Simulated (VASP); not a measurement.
Input of a VASP 6.6.1 run:

File INCAR:

```
  ALGO = Normal
  EDIFF = 1E-6
  ENCUT = 600
  GGA = PE
  GGA_COMPAT = False
  ISIF = 2
  ISMEAR = 0
  LASPH = True
  LCHARG = True
  LELF = True
  LREAL = False
  LVHAR = True
  LWAVE = False
  NBANDS = 26
  NELM = 120
  PREC = Accurate
  SIGMA = 0.2
```

File KPOINTS:

```
k-points
0
Gamma
  3 3 3
```

Contents of POSCAR:

```
Mg3BeTe4
1.0
    4.1249289554      2.3815288439      3.3902590411
   -4.1249289554      2.3815288439      3.3902590411
    0.0000000000     -4.7630576845      3.3902590434
Mg Be Te
3 1 4
Direct
    0.5000000000      0.5000000000      0.0000000000
    0.0000000000      0.5000000000      0.5000000000
    0.5000000000      0.0000000000      0.5000000000
    0.0000000000      0.0000000000      0.0000000000
    0.0000000000      0.0000000000      0.5000000000
    0.5000000000      0.0000000000      0.0000000000
    0.0000000000      0.5000000000      0.0000000000
    0.5000000000      0.5000000000      0.5000000000
```

Potentials or basis: VASP PAW PBE potentials, release 64 (Mg, Be, Te).

Launch:

```console
$ cat potpaw_PBE.64/Mg/POTCAR potpaw_PBE.64/Be/POTCAR potpaw_PBE.64/Te/POTCAR > POTCAR
$ mpirun -np 1 vasp_std > vasp.out
```

Question: Estimate the pressure.

Answer: 0.2 GPa.

Question: What does it give for the band gap on the k mesh?

Answer: Zero (filled and empty bands touch).

Stress tensor (GPa, compression positive):
```
 0.29  0.00  0.00
 0.00  0.29  0.00
 0.00  0.00 -0.07
```

Caveat: semilocal functionals underestimate gaps, and a narrow one can read as zero; spin-orbit coupling is left out, which moves the levels of the heavy elements.

Run time: the PBE single point behind this (8 atoms in its input) took 40 s on one MPI rank of Intel Xeon (Emerald Rapids). The host was shared, so the time is rough.
